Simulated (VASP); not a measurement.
Set up this calculation in VASP 6.6.1, as the native input.

```yaml
Task: single point
Functional: r2SCAN
Potentials_or_basis: VASP PAW PBE potentials, release 64 (Mg_sv, O)
Cutoff: 920 eV
k_mesh: 12 × 12 × 12
Occupations: gaussian, width 0.05 eV
Spin: no spin polarisation
Dipole_correction: no
Further_INCAR_settings: ALGO = Normal; EDIFF = 1e-06; NBANDS = 18
```

Crystal: MgO2.

```
Mg O
1.0
     1.66895    0.96357    3.49398
    -1.66895    0.96357    3.49398
     0.00000   -1.92714    3.49398
Mg O
1 2
Direct
  0.00000 0.00000 0.00000
  0.42879 0.42879 0.42879
  0.57121 0.57121 0.57121
```

This cell differs from its parent crystal: strain +0.040 along x and y, +0.000 along z.

One way to write it, as run:

POSCAR

```
MgO2
1.0
    1.6689514567      0.9635695728      3.4939788749
   -1.6689514567      0.9635695728      3.4939788749
    0.0000000000     -1.9271391455      3.4939788749
Mg O
1 2
Direct
    0.0000000000      0.0000000000      0.0000000000
    0.4287860000      0.4287860000      0.4287860000
    0.5712140000      0.5712140000      0.5712140000
```

INCAR.step1

```
ALGO     = Normal         # electronic algorithm
EDIFF    = 1E-5           # SCF threshold, eV
ENCUT    = 920            # plane-wave cutoff, eV
GGA      = PE             # functional
GGA_COMPAT= F            
ISMEAR   = 0              # smearing method
LASPH    = T              # aspherical terms in the spheres
LCHARG   = F              # write CHGCAR
LREAL    = F              # projectors in reciprocal space
LWAVE    = T              # write WAVECAR
NBANDS   = 18             # bands
NELM     = 120            # most SCF steps
PREC     = Accurate       # precision mode
SIGMA    = 0.05           # smearing width, eV
```

INCAR.step2

```
ALGO     = Normal         # electronic algorithm
EDIFF    = 1E-6           # SCF threshold, eV
ENCUT    = 920            # plane-wave cutoff, eV
GGA_COMPAT= F            
ISIF     = 2              # what is computed and relaxed
ISMEAR   = 0              # smearing method
ISTART   = 1            
LASPH    = T              # aspherical terms in the spheres
LCHARG   = F              # write CHGCAR
LMIXTAU  = T            
LREAL    = F              # projectors in reciprocal space
LWAVE    = F              # write WAVECAR
METAGGA  = R2SCAN         # meta-GGA
NBANDS   = 18             # bands
NELM     = 120            # most SCF steps
PREC     = Accurate       # precision mode
SIGMA    = 0.05           # smearing width, eV
```

KPOINTS

```
k-points
0
Gamma
  12 12 12
```

Potentials or basis: VASP PAW PBE potentials, release 64 (Mg_sv, O).

Launch:

```bash
$ cat potpaw_PBE.64/Mg_sv/POTCAR potpaw_PBE.64/O/POTCAR > POTCAR
$ cp INCAR.step1 INCAR
$ mpirun -np 1 vasp_std > vasp.out
$ cp INCAR.step2 INCAR
$ mpirun -np 1 vasp_std > vasp.out
```

It gave:

```yaml
Pressure: -11.0 GPa
Largest_force: 0.400 eV/Å
Band_gap_on_the_k_mesh: 3.01 eV
```

Caveat: the cell differs from its parent crystal (strain +0.040 along x and y, +0.000 along z); the stress differs along the axes, from -14 to -5 GPa; the PAW data sets were made with another functional, which shifts forces and pressure a little.

Run time: 8.4 min on 1 thread of Intel(R) Xeon(R) 6975P-C (Granite Rapids), with other jobs on the host, peak memory 0.42 GiB.
